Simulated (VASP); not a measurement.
# Be4InN (P4/mmm) in VASP: further runs

The runs below take Be4InN through single point, relaxation of cell and atoms, with PBE.

All numbers are computed with VASP 6.6.1; they aren't measurements. Logs are shortened: lines on timing, memory, paths and dates and some standing lists are left out, and cuts for length are marked.

**1. The cell of the first run**

It takes space group P4/mmm (No. 123, tetragonal). Conventional cell: a = 2.968 Å, b = 2.968 Å, c = 7.722 Å, α = 90.00°, β = 90.00°, γ = 90.00°. Be (site symmetry 2mm) has 2 N at 1.90 Å and 5 Be at 2.10 to 2.38 Å within 2.5 Å. In (site symmetry 4/mmm) has 4 In at 2.97 Å and 8 Be at 3.06 Å within 3.9 Å. Within 2.5 Å of N (site symmetry 4/mmm) lie 8 Be at 1.90 Å.

The cell was generated, and may not be a known phase.

**2. Single point, PBE**

Contents of INCAR:

```
SYSTEM = Be4InN
PREC = Accurate ; ENCUT = 600
EDIFF = 1E-6 ; ISMEAR = 0
SIGMA = 0.1 ; LREAL = .False.
LASPH = .True. ; NELM = 120
ALGO = Normal ; ISIF = 2
LWAVE = .False. ; LCHARG = .False.
GGA = PE ; NBANDS = 22
GGA_COMPAT = .False.
```

Contents of KPOINTS:

```
regular mesh
0
Gamma
  6 6 4
  0 0 0
```

Contents of POSCAR:

```
Be4InN
1.0
    2.9677733310      0.0000000000      0.0000000000
    0.0000000000      2.9677733310      0.0000000000
    0.0000000000      0.0000000000      7.7218295670
Be In N
4 1 1
Direct
    0.5000000000      0.0000000000      0.6540316358
    0.0000000000      0.5000000000      0.3459683642
    0.5000000000      0.0000000000      0.3459683642
    0.0000000000      0.5000000000      0.6540316358
    0.0000000000      0.0000000000      0.0000000000
    0.5000000000      0.5000000000      0.5000000000
```

Potentials or basis: VASP PAW PBE potentials, release 64 (Be, In_d, N).

Launch:

```console
$ cat potpaw_PBE.64/Be/POTCAR potpaw_PBE.64/In_d/POTCAR potpaw_PBE.64/N/POTCAR > POTCAR
$ mpirun -np 1 vasp_std > vasp.out
```

OUTCAR:

```text
SYSTEM = Be4InN
   PREC = Accurate
   ENCUT = 600
   EDIFF = 1E-6
   ISMEAR = 0
   LREAL = .False.
   LASPH = .True.
   NELM = 120
   ISIF = 2
   GGA = PE

 ion  position               nearest neighbor table
   1  0.500  0.000  0.654-   6 1.90   6 1.90   4 2.10   4 2.10   4 2.10   4 2.10   3 2.38   5 3.06
                             5 3.06
   2  0.000  0.500  0.346-   6 1.90   6 1.90   3 2.10   3 2.10   3 2.10   3 2.10   4 2.38   5 3.06
                             5 3.06
   3  0.500  0.000  0.346-   6 1.90   6 1.90   2 2.10   2 2.10   2 2.10   2 2.10   1 2.38   5 3.06
                             5 3.06
   4  0.000  0.500  0.654-   6 1.90   6 1.90   1 2.10   1 2.10   1 2.10   1 2.10   2 2.38   5 3.06
                             5 3.06
   5  0.000  0.000  0.000-   1 3.06   2 3.06   3 3.06   4 3.06   2 3.06   4 3.06   1 3.06   3 3.06

   6  0.500  0.500  0.500-   1 1.90   2 1.90   3 1.90   4 1.90   1 1.90   3 1.90   2 1.90   4 1.90

  LATTYP: Found a simple tetragonal cell.
 ALAT       =     2.9677733310
 C/A-ratio  =     2.6018933071

  Lattice vectors:

 A1 = (   2.9677733310,   0.0000000000,   0.0000000000)
 A2 = (   0.0000000000,   2.9677733310,   0.0000000000)
 A3 = (   0.0000000000,   0.0000000000,   7.7218295670)

Analysis of symmetry for initial positions (statically):
=====================================================================
 Subroutine PRICEL returns:
 Original cell was already a primitive cell.

 Routine SETGRP: Setting up the symmetry group for a
 simple tetragonal supercell.

 Subroutine GETGRP returns: Found 16 space group operations
 (whereof 16 operations were pure point group operations)
 out of a pool of 16 trial point group operations.

The static configuration has the point symmetry D_4h.

Analysis of symmetry for dynamics (positions and initial velocities):
=====================================================================
 Subroutine PRICEL returns:
 Original cell was already a primitive cell.

 Routine SETGRP: Setting up the symmetry group for a
 simple tetragonal supercell.

 Subroutine GETGRP returns: Found 16 space group operations
 (whereof 16 operations were pure point group operations)
 out of a pool of 16 trial point group operations.

The dynamic configuration has the point symmetry D_4h.

 Subroutine INISYM returns: Found 16 space group operations
 (whereof 16 operations are pure point group operations),
 and found     1 'primitive' translations

----------------------------------------------------------------------------------------

                                     Primitive cell

  volume of cell :      68.0114

  direct lattice vectors                    reciprocal lattice vectors
     2.967773331  0.000000000  0.000000000     0.336952957  0.000000000  0.000000000
     0.000000000  2.967773331  0.000000000     0.000000000  0.336952957  0.000000000
     0.000000000  0.000000000  7.721829567     0.000000000  0.000000000  0.129502988

  length of vectors
     2.967773331  2.967773331  7.721829567     0.336952957  0.336952957  0.129502988

  position of ions in fractional coordinates (direct lattice)
     0.500000000  0.000000000  0.654031636
     0.000000000  0.500000000  0.345968364
     0.500000000  0.000000000  0.345968364
     0.000000000  0.500000000  0.654031636
     0.000000000  0.000000000  0.000000000
     0.500000000  0.500000000  0.500000000

  ion indices of the primitive-cell ions
   primitive index   ion index
                 1           1
                 2           2
                 3           3
                 4           4
                 5           5
                 6           6

----------------------------------------------------------------------------------------

 KPOINTS: regular mesh

Automatic generation of k-mesh.
 Grid dimensions read from file:
 generate k-points for:    6    6    4

 Generating k-lattice:

  Cartesian coordinates                     Fractional coordinates (reciprocal lattice)
     0.056158826  0.000000000  0.000000000     0.166666667  0.000000000  0.000000000
     0.000000000  0.056158826  0.000000000     0.000000000  0.166666667  0.000000000
     0.000000000  0.000000000  0.032375747     0.000000000  0.000000000  0.250000000

  Length of vectors
     0.056158826  0.056158826  0.032375747

  Shift w.r.t. Gamma in fractional coordinates (k-lattice)
     0.000000000  0.000000000  0.000000000

 Subroutine IBZKPT returns following result:
 ===========================================

 Found     30 irreducible k-points:

 Following reciprocal coordinates:
            Coordinates               Weight
  0.000000  0.000000  0.000000      1.000000
  0.166667  0.000000  0.000000      4.000000
  0.333333  0.000000  0.000000      4.000000
  0.500000  0.000000  0.000000      2.000000
  0.166667  0.166667  0.000000      4.000000
  0.333333  0.166667  0.000000      8.000000
[... 16 lines left out ...]
  0.333333  0.000000  0.500000      4.000000
  0.500000  0.000000  0.500000      2.000000
 [... further k-points ...]
   k-points           NKPTS =     30   k-points in BZ     NKDIM =     30   number of bands    NBANDS=     22
   number of dos      NEDOS =    301   number of ions     NIONS =      6
   total plane-waves  NPLWV =  36864
   dimension x,y,z NGX =    24 NGY =   24 NGZ =   64
   dimension x,y,z NGXF=    48 NGYF=   48 NGZF=  128
   ions per type =               4   1   1
   NGX,Y,Z   is equivalent  to a cutoff of  13.44, 13.44, 13.78 a.u.
   NGXF,Y,Z  is equivalent  to a cutoff of  26.89, 26.89, 27.56 a.u.
 SYSTEM =  Be4InN
   PREC   = accura    normal or accurate (medium, high low for compatibility)
   ISTART =      0    job   : 0-new  1-cont  2-samecut
   ICHARG =      2    charge: 1-file 2-atom 10-const
   ISPIN  =      1    spin polarized calculation?
   LNONCOLLINEAR =      F non collinear calculations
   LSORBIT =      F    spin-orbit coupling
   LASPH  =      T    aspherical Exc in radial PAW
   ENCUT  =  600.0 eV  44.10 Ry    6.64 a.u.   5.93  5.93 15.42*2*pi/ulx,y,z
   NELM   =    120;   NELMIN=  2; NELMDL= -5     # of ELM steps
   EDIFF  = 0.1E-05   stopping-criterion for ELM
   LREAL  =      F    real-space projection
   EDIFFG = 0.1E-04   stopping-criterion for IOM
   NSW    =      0    number of steps for IOM
   IBRION =     -1    ionic relax: 0-MD 1-quasi-New 2-CG
   NFREE  =      0    steps in history (QN), initial steepest desc. (CG)
   ISIF   =      2    stress and relaxation
   ISYM   =      2    0-nonsym 1-usesym 2-fastsym
   POTIM  = 0.5000    time-step for ionic-motion
   TEBEG  =    0.0;   TEEND  =   0.0 temperature during run
   PSTRESS=    0.0 pullay stress
   NELECT =      26.0000    total number of electrons
   NUPDOWN=      -1.0000    fix difference up-down
   EMIN   =  10.00;   EMAX   =-10.00  energy-range for DOS
   EFERMI =   0.00;   METHOD = LEGACY
   ISMEAR =     0;   SIGMA  =   0.10  broadening in eV -4-tet -1-fermi 0-gaus
   EFERMI_NEDOS =   21; number of points for ismear=-14 and -15
   IALGO  =     38    algorithm
   IMIX   =      4    mixing-type and parameters
     AMIX     =   0.40;   BMIX     =  1.00
     AMIX_MAG =   1.60;   BMIX_MAG =  1.00
  volume/ion in A,a.u.               =      11.34        76.49
  Fermi-wavevector in a.u.,A,eV,Ry     =   1.188152  2.245282 19.207420  1.411706
  Thomas-Fermi vector in A             =   2.324288
   LORBIT       =      0    0 simple, 1 ext, 2 COOP (PROOUT), +10 PAW based schemes
   GGA     = PE    functional components
   LHFCALC =     F    Hartree Fock is set to
   AEXX    =    0.0000 exact exchange contribution
   IVDW    =     0    specifies the selected vdW correction
   LEPSILON=     F    determine dielectric tensor
   LRPA    =     F    only Hartree local field effects (RPA)
 non-spin polarized calculation
 Gauss-broadening in eV      SIGMA  =   0.10
  energy-cutoff  :      600.00
  volume of cell :       68.01
 maximum number of plane-waves:      2292
 NGX is ok and might be reduce to    24

 number of electron      26.0000000 magnetization

 Free energy of the ion-electron system (eV)
  ---------------------------------------------------
  ext. energy  EPLUGINS =         0.00000000
  ---------------------------------------------------
  free energy    TOTEN  =       -23.99931079 eV

  energy without entropy =      -23.98805153  energy(sigma->0) =      -23.99368116

 E-fermi :   7.1865     XC(G=0): -10.4337

 val. band max:        7.1389146694   @ k =   0.5000   0.3333   0.2500
 cond. band min:       7.1950100257   @ k =   0.3333   0.1667   0.0000
 fundamental gap:      0.0560953563
 Fermi energy:         7.1864529046

 k-point     1 :       0.0000    0.0000    0.0000
  band No.  band energies     occupation
      1     -11.2509      2.00000
      2      -7.9024      2.00000
      3      -7.5975      2.00000
      4      -7.1768      2.00000
      5      -7.1768      2.00000
      6      -7.0313      2.00000
[... 14 lines left out ...]
     21      16.5846      0.00000
     22      16.6785      0.00000

 k-point     2 :       0.1667    0.0000    0.0000
  band No.  band energies     occupation
      1     -11.0533      2.00000
      2      -7.8045      2.00000
      3      -7.5107      2.00000
      4      -7.2667      2.00000
      5      -7.1696      2.00000
      6      -7.0927      2.00000
[... 14 lines left out ...]
     21      15.9154      0.00000
     22      16.6205      0.00000

 k-point     3 :       0.3333    0.0000    0.0000
  band No.  band energies     occupation
      1     -10.5947      2.00000
      2      -7.7063      2.00000
      3      -7.4378      2.00000
      4      -7.2438      2.00000
      5      -7.2130      2.00000
      6      -7.1553      2.00000
[... 14 lines left out ...]
     21      15.6653      0.00000
     22      16.6467      0.00000

 k-point     4 :       0.5000    0.0000    0.0000
  band No.  band energies     occupation
      1     -10.3202      2.00000
      2      -7.6789      2.00000
      3      -7.5195      2.00000
      4      -7.2720      2.00000
      5      -7.1481      2.00000
      6      -7.0919      2.00000
[... 14 lines left out ...]
     21      13.9722      0.00000
     22      16.5628      0.00000

 k-point     5 :       0.1667    0.1667    0.0000
  band No.  band energies     occupation
      1     -10.8626      2.00000
      2      -7.6578      2.00000
      3      -7.4707      2.00000
      4      -7.2670      2.00000
      5      -7.2470      2.00000
      6      -7.1635      2.00000
[... 14 lines left out ...]
     21      14.0668      0.00000
     22      15.6844      0.00000

 k-point     6 :       0.3333    0.1667    0.0000
  band No.  band energies     occupation
      1     -10.4228      2.00000
      2      -7.5256      2.00000
      3      -7.4245      2.00000
      4      -7.3056      2.00000
      5      -7.2372      2.00000
      6      -7.2254      2.00000
[... 14 lines left out ...]
     21      15.0375      0.00000
     22      15.0917      0.00000

 k-point     7 :       0.5000    0.1667    0.0000
  band No.  band energies     occupation
      1     -10.1620      2.00000
      2      -7.5040      2.00000
      3      -7.5018      2.00000
      4      -7.3717      2.00000
      5      -7.2281      2.00000
      6      -7.0650      2.00000
[... 324 lines left out ...]
      6      -6.7819      2.00000
[... 14 lines left out ...]
     21      12.1004      0.00000
     22      13.7992      0.00000

 k-point    21 :       0.0000    0.0000    0.5000
  band No.  band energies     occupation
      1     -11.2500      2.00000
      2      -7.9024      2.00000
      3      -7.5996      2.00000
      4      -7.1768      2.00000
      5      -7.1768      2.00000
      6      -7.0313      2.00000
[... 14 lines left out ...]
     21      16.3889      0.00000
     22      16.4109      0.00000

 k-point    22 :       0.1667    0.0000    0.5000
  band No.  band energies     occupation
      1     -11.0526      2.00000
      2      -7.8046      2.00000
      3      -7.5125      2.00000
      4      -7.2660      2.00000
      5      -7.1696      2.00000
      6      -7.0927      2.00000
[... 14 lines left out ...]
     21      15.0155      0.00000
     22      16.7691      0.00000

 k-point    23 :       0.3333    0.0000    0.5000
  band No.  band energies     occupation
      1     -10.5946      2.00000
      2      -7.7064      2.00000
      3      -7.4359      2.00000
      4      -7.2443      2.00000
      5      -7.2130      2.00000
      6      -7.1553      2.00000
[... 14 lines left out ...]
     21      15.0379      0.00000
     22      16.5104      0.00000

 k-point    24 :       0.5000    0.0000    0.5000
  band No.  band energies     occupation
      1     -10.3206      2.00000
      2      -7.6788      2.00000
      3      -7.5170      2.00000
      4      -7.2720      2.00000
      5      -7.1481      2.00000
      6      -7.0911      2.00000
[... 14 lines left out ...]
     21      14.0339      0.00000
     22      15.2292      0.00000

 [... further k-points ...]

------------------------ aborting loop because EDIFF is reached ----------------------------------------

  FORCE on cell =-STRESS in cart. coord.  units (eV):
  Direction    XX          YY          ZZ          XY          YZ          ZX
  --------------------------------------------------------------------------------------
  -------------------------------------------------------------------------------------
  Total        0.0520936      0.0520936      0.0673194      0.0000000      0.0000000     -0.0000000
  in kB        1.2271933      1.2271933      1.5858753      0.0000000      0.0000000     -0.0000000
  external PRESSURE =       1.3467540 kB  Pullay stress =       0.0000000 kB

 VOLUME and BASIS-vectors are now :
 -----------------------------------------------------------------------------
  energy-cutoff  :      600.00
  volume of cell :       68.01
      direct lattice vectors                 reciprocal lattice vectors
     2.967773331  0.000000000  0.000000000     0.336952957  0.000000000  0.000000000
     0.000000000  2.967773331  0.000000000     0.000000000  0.336952957  0.000000000
     0.000000000  0.000000000  7.721829567     0.000000000  0.000000000  0.129502988

 POSITION                                       TOTAL-FORCE (eV/Angst)
 -----------------------------------------------------------------------------------
      1.48389      0.00000      5.05032        -0.000000     -0.000000      0.010580
      0.00000      1.48389      2.67151        -0.000000      0.000000     -0.010580
      1.48389      0.00000      2.67151        -0.000000     -0.000000     -0.010580
      0.00000      1.48389      5.05032         0.000000      0.000000      0.010580
      0.00000      0.00000      0.00000        -0.000000     -0.000000      0.000000
      1.48389      1.48389      3.86091        -0.000000     -0.000000      0.000000
 -----------------------------------------------------------------------------------
    total drift:                                0.000000      0.000000      0.000000

  FREE ENERGIE OF THE ION-ELECTRON SYSTEM (eV)
  ---------------------------------------------------
  free  energy   TOTEN  =       -23.9993107893 eV

  energy  without entropy=      -23.9880515273  energy(sigma->0) =      -23.99368116
```

Wall time 50 s (1 thread of Intel Xeon 8481C, shared host); peak memory 0.22 GiB.

What came out:

```yaml
Free_energy: -23.9993 eV
Pressure: 0.1 GPa
Largest_force: 0.011 eV/Å
Band_gap_on_the_k_mesh: zero (bands 13 and 14 overlap by 3.08 eV)
```

Forces on the atoms (eV/Å):
```
Be   0.000  0.000  0.011
Be   0.000  0.000 -0.011
Be   0.000  0.000 -0.011
Be   0.000  0.000  0.011
In   0.000  0.000  0.000
N    0.000  0.000  0.000
```

Levels at points of the mesh, in eV from the Fermi level:
```csv
k point,band 10,band 11,band 12,band 13,band 14,band 15,band 16,band 17
"(0.00, 0.00, 0.00)",-5.58,-4.30,-3.30,0.54,2.30,2.30,3.60,4.70
"(0.50, 0.00, 0.00)",-4.75,-4.51,-4.04,-0.16,0.07,0.46,2.36,4.29
"(0.50, 0.50, 0.00)",-4.96,-2.98,-0.71,-0.71,0.22,0.57,1.49,1.49
"(0.00, 0.00, 0.50)",-5.58,-5.58,-0.95,-0.42,2.22,2.22,4.19,4.70
"(0.50, 0.00, 0.50)",-4.75,-3.29,-3.07,-2.08,-1.83,2.51,3.42,4.22
"(0.50, 0.50, 0.50)",-4.95,-3.13,-0.82,-0.82,0.35,1.44,2.17,2.17
```

Caveat: spin-orbit coupling is left out, which moves the levels of the heavy elements.

(Continued in part 2 of 2.)

The gap in the log of VASP goes by the Fermi energy; the results here count the filled bands.